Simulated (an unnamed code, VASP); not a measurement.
**One calculation of KF, two programs**

```
K F
1.0
    -1.87139    1.87139    8.35455
     1.87139   -1.87139    8.35455
     1.87139    1.87139   -8.35455
K F
2 2
Direct
  0.16842 0.16842 0.00000
  0.83158 0.83158 0.00000
  0.32885 0.32885 0.00000
  0.67115 0.67115 0.00000
```

Change from the starting cell: species swapped into the HgF type (I4/mmm, No. 139).

Alike in both runs: functional PBE; k mesh 8 × 8 × 8; occupations gaussian, width 0.02 eV; no spin polarisation.

The unnamed code relaxed the structure, and its values are those at the end. VASP's run is a single point on that final structure, the one shown.

```csv
,VASP,unnamed code
version,VASP 6.6.1,unnamed code
potentials or method,"VASP PAW PBE potentials, release 64 (K_sv, F)","scalar-relativistic, plane waves, PAW"
plane-wave cutoff (eV),520,420
valence electrons in the cell,32,32
```

```tsv
	VASP	unnamed code	unnamed code less VASP
gap on the k mesh at the Fermi level (eV)	4.64	4.67	+0.027
least direct gap on the mesh (eV)	4.64	4.67	+0.027
pressure (GPa)	0.0	0.0	-0.01
rms of the force components (eV/Å)	0.005	0.002	-0.0032
```

Cost of the runs:

|  | unnamed code | VASP |
| --- | --- | --- |
| wall time | 13 s | not given |
| run on | 1 thread | 1 core |
| processor | Arm Neoverse V2 | Intel Xeon Platinum 8259CL (Skylake/Cascade Lake) |
| launch command | `dft run input.yaml --threads 1 --pin off --max-ram 2560MiB --backend cpu --events-out ev --progress --plain --runs-dir out` | `mpirun -np 1 vasp_std > vasp.out` |

Each run was timed once on a shared host, so it is rough. The unnamed code's time covers its whole relaxation, of 2 steps. The unnamed code was a development build.
